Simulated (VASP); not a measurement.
# TiSi10N16 (a cell with a defect) in VASP: further runs, part 2 of 2

VASP 6.6.1.

## (3) Single point, PBE

File INCAR:

```
SYSTEM = TiSi10N16
PREC = Accurate ; ENCUT = 520
EDIFF = 1E-6 ; ISMEAR = -1
SIGMA = 0.01 ; LREAL = .False.
LASPH = .True. ; NELM = 120
ALGO = Normal ; ISIF = 2
LWAVE = .False. ; LCHARG = .False.
GGA = PE ; NELECT = 136.0
NBANDS = 85 ; GGA_COMPAT = .False.
```

File KPOINTS:

```
Automatic mesh
0
Gamma
  1 1 1
  0 0 0
```

File POSCAR:

```
TiSi10N16
1.0
    7.6633883300      0.0000000000      0.0000000000
   -3.8316941700      6.6366889800      0.0000000000
    0.0000000000      0.0000000000      5.8522780000
Si Ti N
10 1 16
Direct
    0.2291632332      0.8190989891      0.3672565365
    0.8188651609      0.5905314794      0.1250539502
    0.1770889692      0.3995086338      0.3725735469
    0.5927726845      0.7735577865      0.3745799673
    0.7651777402      0.1890836438      0.1250523708
    0.2291684457      0.8191090988      0.8828549460
    0.8289177449      0.5999833949      0.6250574918
    0.1770899405      0.3995087293      0.8775249643
    0.5927726708      0.7735540392      0.8755284258
    0.7757134690      0.1852613893      0.6250556073
    0.3945722959      0.2257194859     -0.3749711188
    0.3344129143      0.6598671661      0.3797844860
    0.6808349996      0.3460224808      0.1250457179
    0.9638070530      0.6822316837      0.3748576887
    0.3006616102      0.9359557495      0.1250595350
    0.6768086763      0.7182530578      0.1250573123
    0.3135747896      0.2882390507      0.3721694330
    0.0303148827      0.3353350835      0.1250500681
    0.7087155523      0.0376428106      0.3767380495
    0.3344140605      0.6598706311      0.8703222582
    0.6887268889      0.3468979131      0.6250523005
    0.9638110661      0.6822418355      0.8752532826
    0.2929116404      0.9361152863      0.6250521543
    0.6744995040      0.7119831526      0.6250519190
    0.3135668027      0.2882272611      0.8778956155
    0.0326217269      0.3410893261      0.6250506522
    0.7087211272      0.0376397592      0.8733698680
```

Potentials or basis: VASP PAW PBE potentials, release 64 (Si, Ti_sv, N).

Command:

```sh
$ cat potpaw_PBE.64/Si/POTCAR potpaw_PBE.64/Ti_sv/POTCAR potpaw_PBE.64/N/POTCAR > POTCAR
$ mpirun -np 1 vasp_gam > vasp.out
```

OUTCAR:

```text
SYSTEM = TiSi10N16
   PREC = Accurate
   ENCUT = 520
   EDIFF = 1E-6
   ISMEAR = -1
   LREAL = .False.
   LASPH = .True.
   NELM = 120
   ISIF = 2
   GGA = PE
   NELECT = 136.0

 ion  position               nearest neighbor table
   1  0.229  0.819  0.367-  15 1.62  23 1.70  14 1.76  12 1.77   6 2.83   4 2.98   6 3.02   3 3.04
                             7 3.06   2 3.08
   2  0.819  0.591  0.125-  13 1.63  14 1.76  22 1.76  16 1.79   5 2.89   7 2.93   7 2.93   1 3.08
                             6 3.08   9 3.09   4 3.09
   3  0.177  0.400  0.373-  17 1.65  12 1.74  18 1.75  26 1.76   8 2.90   8 2.96  11 2.99   1 3.04
                             4 3.04  10 3.05   5 3.09
[... 340 lines left out ...]
  in kB      309.2969896    254.0690448    372.3811738    -14.0089048      0.0007806      0.0060183
  external PRESSURE =     311.9157361 kB  Pullay stress =       0.0000000 kB

 VOLUME and BASIS-vectors are now :
 -----------------------------------------------------------------------------
  energy-cutoff  :      520.00
  volume of cell :      297.64
      direct lattice vectors                 reciprocal lattice vectors
     7.663388330  0.000000000  0.000000000     0.130490582  0.075338772  0.000000000
    -3.831694170  6.636688980  0.000000000     0.000000000  0.150677545  0.000000000
     0.000000000  0.000000000  5.852278000     0.000000000  0.000000000  0.170873632

 POSITION                                       TOTAL-FORCE (eV/Angst)
 -----------------------------------------------------------------------------------
     -1.38237      5.43611      2.14929        -0.006661      0.005407      0.012017
      4.01255      3.91917      0.73185        -0.009669      0.032068      0.000132
     -0.17369      2.65141      2.18040        -0.031455      0.015312      0.005504
      1.57861      5.13386      2.19215         0.013088      0.007852      0.002312
      5.13934      1.25489      0.73184         0.008145     -0.030246     -0.000007
     -1.38237      5.43617      5.16671        -0.006730      0.005288     -0.011941
[... 19 lines left out ...]
     -1.05696      2.26370      3.65797         0.010660      0.008183     -0.000194
      5.28698      0.24980      5.11120         0.001017      0.004382     -0.002444
 -----------------------------------------------------------------------------------
    total drift:                                0.000389      0.000299      0.000141

  FREE ENERGIE OF THE ION-ELECTRON SYSTEM (eV)
  ---------------------------------------------------
  free  energy   TOTEN  =      -186.9556520043 eV

  energy  without entropy=     -186.9556520043  energy(sigma->0) =     -186.95565200
```

Run time: 76 s. Hardware: 1 thread of Intel Xeon 8481C, shared host; peak memory 0.39 GiB.

Results:

* Free energy: -186.9557 eV
* Largest force: 0.062 eV/Å

Forces in eV/Å, atoms in the order of the input:
```
Si  -0.007  0.005  0.012
Si  -0.010  0.032  0.000
Si  -0.031  0.015  0.006
Si   0.013  0.008  0.002
Si   0.008 -0.030  0.000
Si  -0.007  0.005 -0.012
Si  -0.014  0.005  0.000
Si  -0.031  0.015 -0.005
Si   0.013  0.008 -0.002
Si  -0.008 -0.016  0.000
Ti   0.055 -0.029  0.001
N   -0.018 -0.007  0.001
N   -0.004 -0.004  0.000
N    0.009  0.004  0.001
N    0.003 -0.005  0.000
N    0.007 -0.002  0.000
N    0.002 -0.007 -0.009
N    0.021  0.006  0.000
N    0.001  0.004  0.002
N   -0.018 -0.008 -0.001
N   -0.005  0.000  0.000
N    0.009  0.004 -0.001
N   -0.006 -0.016  0.000
N    0.002  0.007  0.000
N    0.002 -0.006  0.008
N    0.011  0.008  0.000
N    0.001  0.004 -0.002
```

Levels at points of the mesh, in eV from the Fermi level:
```csv
k point,band 64,band 65,band 66,band 67,band 68,band 69,band 70,band 71,band 72,band 73
"(0.00, 0.00, 0.00)",-1.17,-0.68,-0.58,-0.40,-0.27,2.90,3.30,3.35,3.40,3.57
```

Caveat: the k points lie up to 1.07 Å⁻¹ apart, too coarse for converged energies, forces and pressures; the cell carries a net charge on a neutralising background, which shifts energy and pressure; the cell is charged against a uniform background, so pressure and absolute levels hang on convention.
